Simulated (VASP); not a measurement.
Here is a VASP 6.6.1 calculation.

The input INCAR:

```
SYSTEM = Ga3BSb2
PREC = Accurate
ENCUT = 500
EDIFF = 1E-6
ISMEAR = 0
SIGMA = 0.2
LREAL = .FALSE.
LASPH = .TRUE.
NELM = 120
ALGO = Normal
ISIF = 2
LWAVE = .FALSE.
LCHARG = .FALSE.
GGA = PE
NBANDS = 35
GGA_COMPAT = .FALSE.
```

Contents of KPOINTS:

```
Automatic mesh
0
G
  4 4 3
  0 0 0
```

Contents of POSCAR:

```
Ga3BSb2
1.0
    5.4379007241      0.0000000032      0.0000000000
   -2.7189503648      4.7093601687      0.0000000000
    0.0000000000      0.0000000000      7.6026213701
Ga B Sb
3 1 2
Direct
    0.5000000000      0.0000000000      0.5000000000
    0.0000000000      0.5000000000      0.5000000000
    0.5000000000      0.5000000000      0.5000000000
    0.0000000000      0.0000000000      0.0000000000
    0.0000000000      0.0000000000      0.7240742057
    0.0000000000      0.0000000000      0.2759257943
```

Potentials or basis: VASP PAW PBE potentials, release 64 (Ga_d, B, Sb).

The run is started by

```sh
$ cat potpaw_PBE.64/Ga_d/POTCAR potpaw_PBE.64/B/POTCAR potpaw_PBE.64/Sb/POTCAR > POTCAR
$ mpirun -np 1 vasp_std > vasp.out
```

(1) Predict the band gap on the k mesh.

(2) Predict the pressure.

(3) Estimate the largest force.

## Answers

(1) zero (bands 26 and 27 overlap by 1.77 eV).

(2) 0.3 GPa.

(3) 0.120 eV/Å.

Caveat: spin-orbit coupling is left out, which moves the levels of the heavy elements.

The PBE single point behind this (6 atoms in its input) took 38 s (wall time) on one MPI rank of Intel Xeon 8481C. The host was shared with other jobs.
